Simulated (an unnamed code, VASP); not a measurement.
## Mo in VASP and in the unnamed code

Contents of INCAR:

```
SYSTEM = Mo
ALGO     = Normal         ! electronic algorithm
EDIFF    = 1E-6           ! SCF threshold, eV
EDIFFG   = -0.002         ! ionic threshold
ENCUT    = 600            ! plane-wave cutoff, eV
IBRION   = 2              ! ionic algorithm
ISIF     = 3              ! what is computed and relaxed
ISMEAR   = 0              ! smearing method
LASPH    = .TRUE.         ! aspherical terms in the spheres
LCHARG   = .FALSE.        ! write CHGCAR
LREAL    = .FALSE.        ! projectors in reciprocal space
LWAVE    = .FALSE.        ! write WAVECAR
NELM     = 80             ! most SCF steps
NSW      = 100            ! ionic steps
PREC     = Accurate       ! precision mode
SIGMA    = 0.1            ! smearing width, eV
```

File KPOINTS:

```
k-points
0
G
  16 16 16
  0 0 0
```

POSCAR

```
Mo
1.0
   -1.5561832913      1.5561832913      1.5561832913
    1.5561832913     -1.5561832913      1.5561832913
    1.5561832913      1.5561832913     -1.5561832913
Mo
1
Direct
    0.0000000000      0.0000000000      0.0000000000
```

Input for the unnamed code:

```yaml
crystal:
  lattice:
    - [-1.5561832938, 1.5561832938, 1.5561832938]
    - [1.5561832938, -1.5561832938, 1.5561832938]
    - [1.5561832938, 1.5561832938, -1.5561832938]
  atoms:
    - { symbol: Mo, position: [0.0, 0.0, 0.0] }
basis:
  ecutwfc: 420
kpoints:
  mp_grid: { grid: [16, 16, 16] }
hamiltonian:
  xc: lda
  pseudopotentials: { kind: paw, paw: { folder: soft_1 } }
scf:
  occupations: { method: gaussian, width: 0.1 }
output:
  forces: true
  stress: true
  eigenvalues: true
relax:
  adjacent_minimum: "off"
  f_tol: 0.002
  max_steps: 80
  cell: { stress_tol: 0.02 }
```

Alike in both runs: task relaxation of cell and atoms; functional LDA; k mesh 16 × 16 × 16; occupations gaussian, width 0.1 eV; no spin polarisation.

|  | VASP | unnamed code |
| --- | --- | --- |
| version | VASP 6.6.1 | unnamed code |
| potentials or method | VASP PAW LDA potentials, release 64 (Mo_sv), cutoff 600 eV | scalar-relativistic, plane waves, PAW |
| valence electrons in the cell | 14 | 14 |

The unnamed code gave:

| Property | Result |
| --- | --- |
| gap on the k mesh at the Fermi level, each at its own relaxed structure (eV) | none |
| relaxed volume (Å³/atom) | 15.05 |
| relaxed cell length with the largest relative difference (Å) | 2.694 |

Q: What did VASP give for the same quantities?

A: gap on the k mesh at the Fermi level, each at its own relaxed structure (eV): none; relaxed volume (Å³/atom): 15.11; relaxed cell length with the largest relative difference (Å): 2.698.

LDA's correlation is that of Perdew and Zunger in VASP and of Perdew and Wang (1992) in the unnamed code. A gap of «none» marks a metal or a gap that the smearing closes.

How long it took:

- unnamed code: 1.6 s of wall time on 4 threads of an Intel Xeon Platinum 8375C (Ice Lake), started by `dft run input.yaml --threads 4 --pin off --max-ram 10240MiB --backend cpu --events-out ev --progress --plain --runs-dir out`.

Each time is that of a single run on a host shared with other jobs, which can slow it. The unnamed code's time covers its whole relaxation, of 4 steps. The unnamed code was a development build.
